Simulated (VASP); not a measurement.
Crystal: TiO2.

```
Ti O
1.0
     6.07041   -1.85801    0.00000
     6.07041    1.85801    0.00000
    -1.90226    0.00000    6.24343
Ti O
4 8
Direct
  0.90007 0.90007 0.28960
  0.19529 0.19529 0.28376
  0.09993 0.09993 0.71040
  0.80471 0.80471 0.71624
  0.36193 0.36193 0.29340
  0.26349 0.26349 0.65250
  0.86719 0.86719 0.99529
  0.73651 0.73651 0.34750
  0.94165 0.94165 0.63002
  0.13281 0.13281 0.00471
  0.63807 0.63807 0.70660
  0.05835 0.05835 0.36998
```

Base run:

```yaml
Program: VASP 6.6.1
Functional: PBEsol
Dispersion: D4
Potentials_or_basis: VASP PAW PBE potentials, release 64 (Ti_sv, O)
Cutoff: 600 eV
k_mesh: 8 × 8 × 4
Occupations: fermi-dirac, width 0.05 eV
Spin: no spin polarisation
```

Its results: band gap on the k mesh 2.84 eV (least direct gap 3.02 eV); pressure 0.1 GPa; largest force 0.191 eV/Å.

Task: The run is repeated on the same cell with these changes: functional from PBEsol to r2SCAN; cutoff from 600 eV to 520 eV. What comes out?

Result: Band gap on the k mesh 3.29 eV (least direct gap 3.49 eV); pressure 2.8 GPa; largest force 0.171 eV/Å.

Caveats: the PAW data sets were made with another functional, which shifts forces and pressure a little.

A k mesh can miss the band edges.

Wall-clock times with 12 atoms in the input: PBEsol+D4 single point, 44 min; r2SCAN+D4 single point, 2.8 h. They ran on one MPI rank of virtual AMD Turin. Launch command: `mpirun -np 1 vasp_std > vasp.out`. This isn't a like-for-like benchmark. The hosts were shared, so the times are rough.
